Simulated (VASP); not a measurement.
Here is a VASP 6.6.1 calculation.

INCAR

```
SYSTEM = Ge3As2
PREC = Accurate ; ENCUT = 500
EDIFF = 1E-6 ; ISMEAR = 0
SIGMA = 0.1 ; LREAL = .FALSE.
LASPH = .TRUE. ; NELM = 120
ALGO = Normal ; ISIF = 2
LWAVE = .FALSE. ; LCHARG = .FALSE.
GGA = PE ; NBANDS = 63
GGA_COMPAT = .FALSE.
```

KPOINTS

```
Automatic mesh
0
G
  6 6 1
  0 0 0
```

File POSCAR:

```
Ge3As2
1.0
    3.7564311742      0.0000000000      0.0000000000
   -1.8782155871      3.2531648244      0.0000000000
    0.0000000000      0.0000000000     16.7915973548
Ge As
6 4
Direct
    0.0000000000      0.0000000000      0.2500000000
    0.0000000000      0.0000000000      0.7500000000
    0.3333333333      0.6666666667      0.9411579899
    0.6666666667      0.3333333333      0.4411579899
    0.3333333333      0.6666666667      0.5588420101
    0.6666666667      0.3333333333      0.0588420101
    0.3333333333      0.6666666667      0.1468238530
    0.6666666667      0.3333333333      0.6468238530
    0.3333333333      0.6666666667      0.3531761470
    0.6666666667      0.3333333333      0.8531761470
```

Potentials or basis: VASP PAW PBE potentials, release 64 (Ge_d, As).

Run with:

```console
$ cat potpaw_PBE.64/Ge_d/POTCAR potpaw_PBE.64/As/POTCAR > POTCAR
$ mpirun -np 1 vasp_std > vasp.out
```

(1) What does it give for the band gap on the k mesh?

(2) Predict the pressure.

(3) Estimate the largest force.

Answers

(1) zero (bands 52 and 53 overlap by 1.96 eV).

(2) 2.1 GPa.

(3) 0.492 eV/Å.

Caveat: the k points lie up to 0.37 Å⁻¹ apart, too coarse for converged energies and pressures of a metal.

Time and hardware: the PBE single point behind this (10 atoms in its input) needed 2.1 min on one MPI rank of Intel Xeon 8481C. The host was shared, so the time is rough.
